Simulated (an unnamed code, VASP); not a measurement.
**AlCo3 in VASP and in the unnamed code**

```xyz
4
Lattice="-2.3716 2.3716 2.3716 2.3716 -2.3716 2.3716 2.3716 2.3716 -2.3716" Properties=species:S:1:pos:R:3 pbc="T T T"
Al    0.0000    0.0000    0.0000
Co    2.3716    0.0000    0.0000
Co    0.0000    2.3716    0.0000
Co    0.0000    0.0000    2.3716
```

Alike in both runs: functional PBE; k mesh 14 × 14 × 14; occupations gaussian, width 0.1 eV; collinear spin.

The unnamed code relaxed the structure, and its values are those at the end. VASP's run is a single point on that final structure, the one shown.

|  | VASP | unnamed code |
| --- | --- | --- |
| version | VASP 6.6.1 | unnamed code |
| potentials or method | VASP PAW PBE potentials, release 64 (Al, Co), cutoff 600 eV | scalar-relativistic, plane waves, PAW |
| valence electrons in the cell | 30 | 54 |

The unnamed code gave:

* gap on the k mesh at the Fermi level (eV): none
* pressure (GPa): 0.0
* net moment per atom (μB): 1.11
* size of the moment on the site where the two differ most (μB): 1.51

Which values does VASP return?

gap on the k mesh at the Fermi level (eV): none; pressure (GPa): -0.4; net moment per atom (μB): 1.10; size of the moment on the site where the two differ most (μB): 1.50.

Site moments also hang on the region over which each program counts them. A gap of «none» marks a metal or a gap that the smearing closes. With one functional, cell and mesh, what is left measures potentials, basis and numerics. VASP's potentials hold 30 valence electrons a cell and the unnamed code's 54, so a difference there can come from the potentials and not from the codes.

Time and hardware:

- unnamed code: 132 s of wall time on 1 thread of an Arm Neoverse V1, started by `dft run input.yaml --threads 1 --pin off --max-ram 2560MiB --backend cpu --events-out ev --progress --plain --runs-dir out`.

Each time is that of a single run on a shared host, so it is rough. The unnamed code's time covers its whole relaxation, of 4 steps. The unnamed code was a development build. These times show the scale of the cost.
